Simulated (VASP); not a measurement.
Wanted: the native input for a VASP 6.6.1 run.

```yaml
Task: single point
Functional: PBEsol
Potentials_or_basis: VASP PAW PBE potentials, release 64 (Ge_d)
Cutoff: 520 eV
k_mesh: 28 × 28 × 26
Occupations: gaussian, width 0.15 eV
Spin: no spin polarisation
Dipole_correction: no
Further_INCAR_settings: ALGO = Normal; EDIFF = 1e-07; NBANDS = 13
```

The structure of Ge lies in POSCAR:

```
Ge
1.0
    1.4215725881     -2.5905101657      0.0000000000
    1.4215725881      2.5905101657      0.0000000000
    0.0000000000      0.0000000000      2.4998329138
Ge
1
Direct
    0.5000000000      0.5000000000      0.0000000000
```

This cell differs from its parent crystal: ratio of the length along z to the lengths across it x 0.92, volume and fractional coordinates fixed.

One way to write it, as run:

INCAR

```
SYSTEM = Ge
PREC = Accurate
ENCUT = 520
EDIFF = 1E-7
ISMEAR = 0
SIGMA = 0.15
LREAL = .False.
LASPH = .True.
NELM = 100
ALGO = Normal
ISIF = 2
LWAVE = .False.
LCHARG = .True.
GGA = PS
LELF = .True.
LVHAR = .True.
NBANDS = 13
```

KPOINTS

```
Automatic mesh
0
Gamma
  28 28 26
  0 0 0
```

Potentials or basis: VASP PAW PBE potentials, release 64 (Ge_d).

Run with:

```sh
$ cat potpaw_PBE.64/Ge_d/POTCAR > POTCAR
$ mpirun -np 1 vasp_std > vasp.out
```

Results of the run:

| Property | Result |
| --- | --- |
| Pressure | 1.1 GPa |
| Band gap on the k mesh | zero (bands 7 and 8 overlap by 10.18 eV) |

Caveat: the stress differs along the axes, from -5 to 12 GPa; the PAW data sets were made with another functional, which shifts forces and pressure a little.

Wall time 3.1 min on 1 thread of Intel(R) Xeon(R) 6975P-C (Granite Rapids), on a shared host, peak memory 0.7 GiB.
